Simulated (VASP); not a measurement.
# C (I4/mmm) in VASP: notebook

Runs on C. Level: PBE. Tasks: single point.

Program: VASP 6.6.1. These are calculated values, not measurements. Logs are shortened: lines on timing, memory, paths and dates and some standing lists are left out, and cuts for length are marked.

## Step 1: The cell of the first run

Symmetry: I4/mmm, No. 139, tetragonal system. The conventional cell has a = 2.363 Å, b = 2.363 Å, c = 4.111 Å, α = 90.00°, β = 90.00°, γ = 90.00°. C (site symmetry 4mm) has 5 C at 1.50 to 1.76 Å within 2.0 Å.

The cell was generated, and may not be a known phase.

## Step 2: Single point, PBE, collinear spin

Contents of INCAR:

```
ALGO = Normal ; EDIFF = 1E-6
ENCUT = 600 ; GGA = PE
GGA_COMPAT = F ; ISIF = 2
ISMEAR = 0 ; ISPIN = 2
LASPH = T ; LCHARG = F
LORBIT = 11 ; LREAL = F
LWAVE = F ; MAGMOM = 1 1
NBANDS = 15 ; NELM = 200
PREC = Accurate ; SIGMA = 0.1
```

Contents of KPOINTS:

```
k-points
0
Gamma
  10 10 10
```

Contents of POSCAR:

```
C
1.0
   -1.1815568600      1.1815568600      2.0555181608
    1.1815568600     -1.1815568600      2.0555181608
    1.1815568600      1.1815568600     -2.0555181608
C
2
Direct
    0.8171315345      0.8171315345      0.0000000000
    0.1828684655      0.1828684655      0.0000000000
```

Potentials or basis: VASP PAW PBE potentials, release 64 (C).

Started as:

```bash
> cat potpaw_PBE.64/C/POTCAR > POTCAR
> mpirun -np 1 vasp_std > vasp.out
```

OUTCAR:

```text
EDIFF = 1E-6
   ENCUT = 600
   GGA = PE
   ISIF = 2
   ISMEAR = 0
   ISPIN = 2
   LASPH = T
   LORBIT = 11
   LREAL = F
   NELM = 200
   PREC = Accurate

 ion  position               nearest neighbor table
   1  0.817  0.817  0.000-   2 1.50   2 1.76   2 1.76   2 1.76   2 1.76
   2  0.183  0.183  0.000-   1 1.50   1 1.76   1 1.76   1 1.76   1 1.76

  LATTYP: Found a body centered tetragonal cell.
 ALAT       =     2.3631137200
 C/A-ratio  =     1.7396692706

  Lattice vectors:

 A1 = (  -1.1815568600,   1.1815568600,   2.0555181608)
 A2 = (   1.1815568600,  -1.1815568600,   2.0555181608)
 A3 = (   1.1815568600,   1.1815568600,  -2.0555181608)

Analysis of symmetry for initial positions (statically):
=====================================================================
 Subroutine PRICEL returns:
 Original cell was already a primitive cell.

 Routine SETGRP: Setting up the symmetry group for a
 body centered tetragonal supercell.

 Subroutine GETGRP returns: Found 16 space group operations
 (whereof 16 operations were pure point group operations)
 out of a pool of 16 trial point group operations.

The static configuration has the point symmetry D_4h.

Analysis of symmetry for dynamics (positions and initial velocities):
=====================================================================
 Subroutine PRICEL returns:
 Original cell was already a primitive cell.

 Routine SETGRP: Setting up the symmetry group for a
 body centered tetragonal supercell.

 Subroutine GETGRP returns: Found 16 space group operations
 (whereof 16 operations were pure point group operations)
 out of a pool of 16 trial point group operations.

The dynamic configuration has the point symmetry D_4h.

Analysis of structural, dynamic, and magnetic symmetry:
=====================================================================
 Subroutine PRICEL returns:
 Original cell was already a primitive cell.

 Routine SETGRP: Setting up the symmetry group for a
 body centered tetragonal supercell.

 Subroutine GETGRP returns: Found 16 space group operations
 (whereof 16 operations were pure point group operations)
 out of a pool of 16 trial point group operations.

The overall configuration has the point symmetry D_4h.

 Subroutine INISYM returns: Found 16 space group operations
 (whereof 16 operations are pure point group operations),
 and found     1 'primitive' translations

----------------------------------------------------------------------------------------

                                     Primitive cell

[... 140 lines left out ...]

 E-fermi :  10.1041     XC(G=0): -13.5200

 val. band max:       10.0944477129   @ k =   0.0000   0.0000   0.0000
 cond. band min:      10.1199375391   @ k =  -0.3000   0.3000   0.2000
 fundamental gap:      0.0254898262
 Fermi energy:        10.1041313702

 spin component 1

 k-point     1 :       0.0000    0.0000    0.0000
  band No.  band energies     occupation
      1     -11.5366      1.00000
      2       7.8790      1.00000
      3      10.0944      0.55447
      4      10.0944      0.55446
      5      16.4255      0.00000
      6      17.3158      0.00000
      7      17.3158      0.00000
      8      19.7673      0.00000
      9      27.2596      0.00000
     10      30.7228      0.00000
     11      32.6603      0.00000
     12      35.4905      0.00000
     13      35.4905      0.00000
     14      41.3370      0.00000
[... 403 lines left out ...]
      4       5.9856      1.00000
      5      10.3006      0.00273
      6      17.9764      0.00000
      7      21.4170      0.00000
      8      22.7240      0.00000
      9      30.7590      0.00000
     10      34.6956      0.00000
     11      36.4675      0.00000
     12      41.5224      0.00000
     13      48.6577      0.00000
     14      52.7281      0.00000
     15      53.6908      0.00000

 [... further k-points ...]

 spin component 2

 k-point     1 :       0.0000    0.0000    0.0000
  band No.  band energies     occupation
      1     -11.5371      1.00000
      2       7.8791      1.00000
      3      10.0939      0.55734
      4      10.0939      0.55733
      5      16.4253      0.00000
      6      17.3155      0.00000
      7      17.3155      0.00000
      8      19.7665      0.00000
      9      27.2592      0.00000
     10      30.7218      0.00000
     11      32.6594      0.00000
     12      35.4899      0.00000
     13      35.4899      0.00000
     14      41.3362      0.00000
[... 403 lines left out ...]
      4       5.9853      1.00000
      5      10.3002      0.00278
      6      17.9760      0.00000
      7      21.4163      0.00000
      8      22.7235      0.00000
      9      30.7584      0.00000
     10      34.6950      0.00000
     11      36.4667      0.00000
     12      41.5222      0.00000
     13      48.6574      0.00000
     14      52.7276      0.00000
     15      53.6905      0.00000

 [... further k-points ...]

------------------------ aborting loop because EDIFF is reached ----------------------------------------

  FORCE on cell =-STRESS in cart. coord.  units (eV):
  Direction    XX          YY          ZZ          XY          YZ          ZX
  --------------------------------------------------------------------------------------
  -------------------------------------------------------------------------------------
  Total       -0.0095428     -0.0095428      0.0069381      0.0000000     -0.0000000      0.0000000
  in kB       -1.3319748     -1.3319748      0.9684198      0.0000000     -0.0000000      0.0000000
  external PRESSURE =      -0.5651766 kB  Pullay stress =       0.0000000 kB

 VOLUME and BASIS-vectors are now :
 -----------------------------------------------------------------------------
  energy-cutoff  :      600.00
  volume of cell :       11.48
      direct lattice vectors                 reciprocal lattice vectors
    -1.181556860  1.181556860  2.055518161     0.000000000  0.423170494  0.243247668
     1.181556860 -1.181556860  2.055518161     0.423170494  0.000000000  0.243247668
     1.181556860  1.181556860 -2.055518161     0.423170494  0.423170494  0.000000000

 POSITION                                       TOTAL-FORCE (eV/Angst)
 -----------------------------------------------------------------------------------
      0.00000      0.00000      3.35926         0.000000      0.000000     -0.032730
      0.00000      0.00000      0.75178        -0.000000     -0.000000      0.032730
 -----------------------------------------------------------------------------------
    total drift:                                0.000000      0.000000     -0.000000

  FREE ENERGIE OF THE ION-ELECTRON SYSTEM (eV)
  ---------------------------------------------------
  free  energy   TOTEN  =       -14.4911423425 eV

  energy  without entropy=      -14.4892479904  energy(sigma->0) =      -14.49019517

 total charge

# of ion       s       p       d       tot
------------------------------------------
    1        0.864   1.521   0.000   2.384
    2        0.864   1.521   0.000   2.384
--------------------------------------------------
tot          1.727   3.042   0.000   4.769

 magnetization (x)

# of ion       s       p       d       tot
------------------------------------------
    1       -0.000  -0.000   0.000  -0.000
    2       -0.000  -0.000   0.000  -0.000
--------------------------------------------------
tot         -0.000  -0.000   0.000  -0.000
```

OSZICAR:

```text
N       E                     dE             d eps       ncg     rms          rms(c)
DAV:   1     0.574961336401E+01    0.57496E+01   -0.45358E+03  6176   0.565E+02
DAV:   2    -0.136604561096E+02   -0.19410E+02   -0.18665E+02  8156   0.113E+02
DAV:   3    -0.139549618674E+02   -0.29451E+00   -0.29385E+00  7282   0.100E+01
DAV:   4    -0.139551720402E+02   -0.21017E-03   -0.21017E-03  7583   0.341E-01
DAV:   5    -0.139551721956E+02   -0.15542E-06   -0.15433E-06  7317   0.804E-03    0.681E+00
DAV:   6    -0.144877713812E+02   -0.53260E+00   -0.79193E-02  6757   0.195E+00    0.282E+00
DAV:   7    -0.144659611007E+02    0.21810E-01   -0.56559E-02  7016   0.167E+00    0.168E+00
DAV:   8    -0.144896569227E+02   -0.23696E-01   -0.22571E-02  6869   0.105E+00    0.507E-01
DAV:   9    -0.144910240440E+02   -0.13671E-02   -0.13263E-03  7324   0.293E-01    0.216E-01
DAV:  10    -0.144910778491E+02   -0.53805E-04   -0.15897E-04  7072   0.914E-02    0.718E-02
DAV:  11    -0.144911362309E+02   -0.58382E-04   -0.50900E-05  7387   0.532E-02    0.158E-02
DAV:  12    -0.144911416312E+02   -0.54003E-05   -0.43172E-06  7149   0.164E-02    0.753E-03
DAV:  13    -0.144911423425E+02   -0.71125E-06   -0.93411E-07  5157   0.704E-03
   1 F= -.14491142E+02 E0= -.14490195E+02  d E =-.189435E-02  mag=    -0.0000
```

stdout:

```text
POSCAR found type information on POSCAR C
 POSCAR found :  1 types and       2 ions
 scaLAPACK will be used
 LDA part: xc-table for (Slater+PW92), standard interpolation
 POSCAR, INCAR and KPOINTS ok, starting setup
 FFT: planning ... GRIDC
 FFT: planning ... GRID_SOFT
 FFT: planning ... GRID
 WAVECAR not read
 entering main loop
```

Run time: 45 s. Hardware: 1 thread of Intel Xeon 8481C, shared host; peak memory 0.16 GiB.

What came out:

* Free energy: -14.4911 eV
* Pressure: -0.1 GPa
* Largest force: 0.033 eV/Å
* Band gap on the k mesh: zero (filled and empty bands overlap)
* Net moment: 0.00 μB per cell
* Valence electrons inside the program's atomic spheres: C 2.38

Forces on the atoms (eV/Å):
```
C    0.000  0.000 -0.033
C    0.000  0.000  0.033
```

Levels at points of the mesh, in eV from the Fermi level:
Spin up:
| k point | band 1 | band 2 | band 3 | band 4 | band 5 | band 6 | band 7 | band 8 |
| --- | --- | --- | --- | --- | --- | --- | --- | --- |
| (0.00, 0.00, 0.00) | -21.64 | -2.23 | -0.01 | -0.01 | 6.32 | 7.21 | 7.21 | 9.66 |
| (0.50, 0.00, 0.00) | -15.38 | -13.65 | -4.90 | 1.43 | 4.68 | 5.77 | 8.74 | 11.05 |
| (0.50, 0.50, 0.00) | -11.75 | -11.09 | -6.51 | -4.11 | -4.02 | 2.39 | 14.06 | 14.38 |
| (0.50, 0.50, 0.50) | -15.36 | -14.09 | -3.91 | -3.91 | 3.51 | 10.67 | 13.69 | 13.69 |
Spin down:
| k point | band 2 | band 3 | band 4 | band 5 | band 6 | band 7 |
| --- | --- | --- | --- | --- | --- | --- |
| (0.00, 0.00, 0.00) | -2.23 | -0.01 | -0.01 | 6.32 | 7.21 | 7.21 |
| (0.50, 0.00, 0.00) | -13.65 | -4.90 | 1.43 | 4.67 | 5.77 | 8.74 |
| (0.50, 0.50, 0.00) | -11.09 | -6.51 | -4.11 | -4.02 | 2.39 | 14.06 |
| (0.50, 0.50, 0.50) | -14.09 | -3.91 | -3.91 | 3.51 | 10.67 | 13.69 |

## Step 3: Single point, PBE

Contents of INCAR:

```
SYSTEM = C
ALGO = Normal
EDIFF = 1E-6
ENCUT = 600
GGA = PE
GGA_COMPAT = .False.
ISIF = 2
ISMEAR = 0
LASPH = .True.
LCHARG = .False.
LREAL = .False.
LWAVE = .False.
NBANDS = 11
NELM = 120
PREC = Accurate
SIGMA = 0.1
```

Contents of KPOINTS:

```
k-points
0
Gamma
  10 10 10
  0 0 0
```

POSCAR is that of step 2.

Potentials or basis: VASP PAW PBE potentials, release 64 (C).

Started as:

```bash
> cat potpaw_PBE.64/C/POTCAR > POTCAR
> mpirun -np 1 vasp_std > vasp.out
```

OUTCAR:

```text
SYSTEM = C
   EDIFF = 1E-6
   ENCUT = 600
   GGA = PE
   ISIF = 2
   ISMEAR = 0
   LASPH = .True.
   LREAL = .False.
   NELM = 120
   PREC = Accurate

 ion  position               nearest neighbor table
   1  0.817  0.817  0.000-   2 1.50   2 1.76   2 1.76   2 1.76   2 1.76
   2  0.183  0.183  0.000-   1 1.50   1 1.76   1 1.76   1 1.76   1 1.76

  LATTYP: Found a body centered tetragonal cell.
 ALAT       =     2.3631137200
 C/A-ratio  =     1.7396692706

  Lattice vectors:

 A1 = (  -1.1815568600,   1.1815568600,   2.0555181608)
 A2 = (   1.1815568600,  -1.1815568600,   2.0555181608)
 A3 = (   1.1815568600,   1.1815568600,  -2.0555181608)

Analysis of symmetry for initial positions (statically):
=====================================================================
 Subroutine PRICEL returns:
 Original cell was already a primitive cell.

 Routine SETGRP: Setting up the symmetry group for a
 body centered tetragonal supercell.

 Subroutine GETGRP returns: Found 16 space group operations
 (whereof 16 operations were pure point group operations)
 out of a pool of 16 trial point group operations.

The static configuration has the point symmetry D_4h.

Analysis of symmetry for dynamics (positions and initial velocities):
=====================================================================
 Subroutine PRICEL returns:
 Original cell was already a primitive cell.

 Routine SETGRP: Setting up the symmetry group for a
 body centered tetragonal supercell.

 Subroutine GETGRP returns: Found 16 space group operations
 (whereof 16 operations were pure point group operations)
 out of a pool of 16 trial point group operations.

The dynamic configuration has the point symmetry D_4h.

 Subroutine INISYM returns: Found 16 space group operations
 (whereof 16 operations are pure point group operations),
 and found     1 'primitive' translations

[... 118 lines left out ...]
   LORBIT       =      0    0 simple, 1 ext, 2 COOP (PROOUT), +10 PAW based schemes
   GGA     = PE    functional components
   LHFCALC =     F    Hartree Fock is set to
   AEXX    =    0.0000 exact exchange contribution
   IVDW    =     0    specifies the selected vdW correction
   LEPSILON=     F    determine dielectric tensor
   LRPA    =     F    only Hartree local field effects (RPA)
 non-spin polarized calculation
 Gauss-broadening in eV      SIGMA  =   0.10
  energy-cutoff  :      600.00
  volume of cell :       11.48
 maximum number of plane-waves:       405
 NGX is ok and might be reduce to    24
   NGX = 11   NGY = 11   NGZ = 11

 number of electron       8.0000000 magnetization

 Free energy of the ion-electron system (eV)
  ---------------------------------------------------
  ext. energy  EPLUGINS =         0.00000000
  ---------------------------------------------------
  free energy    TOTEN  =       -14.49114256 eV

  energy without entropy =      -14.48924828  energy(sigma->0) =      -14.49019542

 E-fermi :  10.1040     XC(G=0): -13.5200

 val. band max:       10.0940691026   @ k =   0.0000   0.0000   0.0000
 cond. band min:      10.1200625242   @ k =  -0.3000   0.3000   0.2000
 fundamental gap:      0.0259934216
 Fermi energy:        10.1040266241

 k-point     1 :       0.0000    0.0000    0.0000
  band No.  band energies     occupation
      1     -11.5369      2.00000
      2       7.8790      2.00000
      3      10.0941      1.11199
      4      10.0941      1.11199
      5      16.4253      0.00000
      6      17.3156      0.00000
      7      17.3156      0.00000
      8      19.7668      0.00000
      9      27.2594      0.00000
     10      30.7224      0.00000
     11      32.6601      0.00000
[... 309 lines left out ...]
 k-point    24 :       0.4000    0.3000    0.0000
  band No.  band energies     occupation
      1      -3.3702      2.00000
      2      -1.0080      2.00000
      3       2.0977      2.00000
      4       5.9854      2.00000
      5      10.3003      0.00550
      6      17.9762      0.00000
      7      21.4166      0.00000
      8      22.7237      0.00000
      9      30.7587      0.00000
     10      34.6954      0.00000
     11      36.4671      0.00000

 [... further k-points ...]

------------------------ aborting loop because EDIFF is reached ----------------------------------------

  FORCE on cell =-STRESS in cart. coord.  units (eV):
  Direction    XX          YY          ZZ          XY          YZ          ZX
  --------------------------------------------------------------------------------------
  -------------------------------------------------------------------------------------
  Total       -0.0091689     -0.0091689      0.0077328      0.0000000      0.0000000      0.0000000
  in kB       -1.2797795     -1.2797795      1.0793310      0.0000000      0.0000000      0.0000000
  external PRESSURE =      -0.4934093 kB  Pullay stress =       0.0000000 kB

 VOLUME and BASIS-vectors are now :
 -----------------------------------------------------------------------------
  energy-cutoff  :      600.00
  volume of cell :       11.48
      direct lattice vectors                 reciprocal lattice vectors
    -1.181556860  1.181556860  2.055518161     0.000000000  0.423170494  0.243247668
     1.181556860 -1.181556860  2.055518161     0.423170494  0.000000000  0.243247668
     1.181556860  1.181556860 -2.055518161     0.423170494  0.423170494  0.000000000

 POSITION                                       TOTAL-FORCE (eV/Angst)
 -----------------------------------------------------------------------------------
      0.00000      0.00000      3.35926         0.000000      0.000000     -0.032780
      0.00000      0.00000      0.75178        -0.000000     -0.000000      0.032780
 -----------------------------------------------------------------------------------
    total drift:                                0.000000      0.000000     -0.000000

  FREE ENERGIE OF THE ION-ELECTRON SYSTEM (eV)
  ---------------------------------------------------
  free  energy   TOTEN  =       -14.4911425603 eV

  energy  without entropy=      -14.4892482827  energy(sigma->0) =      -14.49019542
```

OSZICAR:

```text
N       E                     dE             d eps       ncg     rms          rms(c)
DAV:   1     0.220232744896E+01    0.22023E+01   -0.47427E+03  2276   0.769E+02
DAV:   2    -0.143081801745E+02   -0.16511E+02   -0.15886E+02  2986   0.118E+02
DAV:   3    -0.146709386142E+02   -0.36276E+00   -0.36152E+00  2581   0.128E+01
DAV:   4    -0.146714739601E+02   -0.53535E-03   -0.53533E-03  2475   0.619E-01
DAV:   5    -0.146714744885E+02   -0.52840E-06   -0.52825E-06  2532   0.186E-02    0.396E+00
DAV:   6    -0.145362417814E+02    0.13523E+00   -0.65353E-02  2358   0.193E+00    0.238E+00
DAV:   7    -0.144908585647E+02    0.45383E-01   -0.90383E-02  2415   0.231E+00    0.405E-01
DAV:   8    -0.144911306790E+02   -0.27211E-03   -0.26729E-03  2457   0.417E-01    0.292E-02
DAV:   9    -0.144911374517E+02   -0.67728E-05   -0.43397E-05  2592   0.538E-02    0.145E-02
DAV:  10    -0.144911421426E+02   -0.46909E-05   -0.48402E-06  2475   0.192E-02    0.289E-03
DAV:  11    -0.144911425603E+02   -0.41768E-06   -0.48356E-07  1479   0.659E-03
   1 F= -.14491143E+02 E0= -.14490195E+02  d E =-.189428E-02
```

It took 9.8 s on 1 thread of Intel Xeon 8481C, shared host; peak memory 0.13 GiB.

What came out:

```
Free energy            : -14.4911 eV
Pressure               : 0.0 GPa
Largest force          : 0.033 eV/Å
Band gap on the k mesh : zero (bands 4 and 5 overlap by 7.00 eV)
```

Forces in eV/Å, atoms in the order of the input:
```
C    0.000  0.000 -0.033
C    0.000  0.000  0.033
```

The gap in the log of VASP goes by the Fermi energy; the results here count the filled bands.